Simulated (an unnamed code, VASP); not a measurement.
Two plane-wave programs on HfAl3N

```
Hf Al N
1.0
     4.58156    0.00000    0.00000
    -2.29078    3.96775    0.00000
     0.00000    0.00000    4.20135
Hf Al N
1 3 1
Direct
  0.00000 0.00000 0.50000
  0.50000 0.00000 0.00000
  0.00000 0.50000 0.00000
  0.50000 0.50000 0.00000
  0.00000 0.00000 0.00000
```

Alike in both runs: task single point; functional PBE; k mesh 6 × 6 × 4; occupations gaussian, width 0.1 eV; no spin polarisation.

|  | VASP | unnamed code |
| --- | --- | --- |
| version | VASP 6.6.1 | unnamed code |
| potentials or method | VASP PAW PBE potentials, release 64 (Hf_pv, Al, N) | scalar-relativistic, plane waves, PAW |
| plane-wave cutoff (eV) | 520 | 420 |
| valence electrons in the cell | 24 | 40 |

```csv
,VASP,unnamed code,unnamed code less VASP
gap on the k mesh at the Fermi level (eV),none,none,-
pressure (GPa),22.8,23.1,+0.27
"traceless stress, the component that is largest in VASP (GPa)",-17.49,-17.11,+0.384
```

A gap of «none» marks a metal or a gap that the smearing closes. VASP's potentials hold 24 valence electrons a cell and the unnamed code's 40, so a difference there can come from the potentials and not from the codes.

The k mesh is coarse, so the values compare programs but aren't converged. Neither program's run includes spin-orbit coupling.

Run times:

|  | VASP | unnamed code |
| --- | --- | --- |
| wall time | not given | 4.6 s |
| run on | 1 core | 1 thread |
| processor | AMD EPYC 7R32 (Zen 2) | Intel Xeon at 2.7 GHz |
| launch command | `mpirun -np 1 vasp_std > vasp.out` | `dft run input.yaml --threads 1 --pin off --max-ram 2560MiB --backend cpu --events-out ev --progress --plain --runs-dir out` |

Each run was timed once on a shared host, so it is rough. A time includes anything else that the run computed. The unnamed code was a development build. These times show the scale of the cost.
